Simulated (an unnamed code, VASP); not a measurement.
# Cu2O in VASP and in the unnamed code

```xyz
6
Lattice="4.3412 0.0000 0.0000 0.0000 4.2789 0.0000 0.0000 0.0000 4.2789" Properties=species:S:1:pos:R:3 pbc="T T T"
Cu    1.0853    1.0697    1.0697
Cu    1.0853    3.2092    3.2092
Cu    3.2559    3.2092    1.0697
Cu    3.2559    1.0697    3.2092
O     0.0000    0.0000    0.0000
O     2.1706    2.1394    2.1394
```

Alike in both runs: task single point; functional PBE; k mesh 8 × 8 × 8; occupations gaussian, width 0.02 eV; no spin polarisation.

|  | VASP | unnamed code |
| --- | --- | --- |
| version | VASP 6.6.1 | unnamed code |
| potentials or method | VASP PAW PBE potentials, release 64 (Cu, O) | scalar-relativistic, plane waves, PAW |
| plane-wave cutoff (eV) | 600 | 420 |
| valence electrons in the cell | 56 | 88 |

The unnamed code gave:

- gap on the k mesh at the Fermi level (eV): 0.46
- least direct gap on the mesh (eV): 0.46
- pressure (GPa): -0.1
- traceless stress, the component that is largest in VASP (GPa): -0.19

**Question.** What did VASP give for the same quantities?

**Answer.** gap on the k mesh at the Fermi level (eV): 0.47; least direct gap on the mesh (eV): 0.47; pressure (GPa): 0.5; traceless stress, the component that is largest in VASP (GPa): -0.17.

With one functional, cell and mesh, what is left measures potentials, basis and numerics. VASP's potentials hold 56 valence electrons a cell and the unnamed code's 88, so a difference there can come from the potentials and not from the codes.

How long it took:

- unnamed code: 16 s of wall time on 1 thread of an AMD EPYC 7B13 (Zen 3), started by `dft run input.yaml --threads 1 --pin off --max-ram 2560MiB --backend cpu --events-out ev --progress --plain --runs-dir out`.

Each run was timed once on a shared host, so it is rough. A run may also have computed things that aren't shown. The unnamed code was a development build. These times show the scale of the cost.
